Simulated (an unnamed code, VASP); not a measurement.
# WS2 in VASP and in the unnamed code

```
W S
1.0
     3.30752    0.00000    0.00000
    -1.65376    2.75423    0.00000
     0.00000    0.00000   30.83257
W S
1 2
Direct
  0.33195 0.66391 0.29190
  0.66736 0.33471 0.34179
  0.66736 0.33471 0.24201
```

Change from the starting cell: uniaxial_x strain +4.0%.

Alike in both runs: task single point; functional r2SCAN; k mesh 12 × 12 × 1; no spin polarisation.

```csv
,VASP,unnamed code
version,VASP 6.6.1,unnamed code
potentials or method,"VASP PAW PBE potentials, release 64 (W_sv, S)","plane waves, PAW"
plane-wave cutoff (eV),520,500
occupations,"gaussian, width 0.01 eV",fixed
valence electrons in the cell,26,26
```

VASP gave:

- gap on the k mesh at the Fermi level (eV): 1.41
- rms of the force components (eV/Å): 0.010

Estimate the unnamed code's values.

gap on the k mesh at the Fermi level (eV): 1.40; rms of the force components (eV/Å): 0.002.

VASP's potentials were made for PBE, not for r2SCAN. Atom by atom the forces differ by 0.009 eV/Å (rms over components).

Spin-orbit coupling is off throughout.

Cost of the runs:

- unnamed code: 22 s of wall time on 2 threads of an AMD EPYC 7R13 (Zen 3), started by `dft run input.yaml --threads 2 --pin off --max-ram 20275MiB --backend cpu --events-out ev --progress --plain --runs-dir out`.

Each time is that of a single run on a shared host, so it is rough. A time includes anything else that the run computed. The unnamed code was a development build. These times show the scale of the cost.
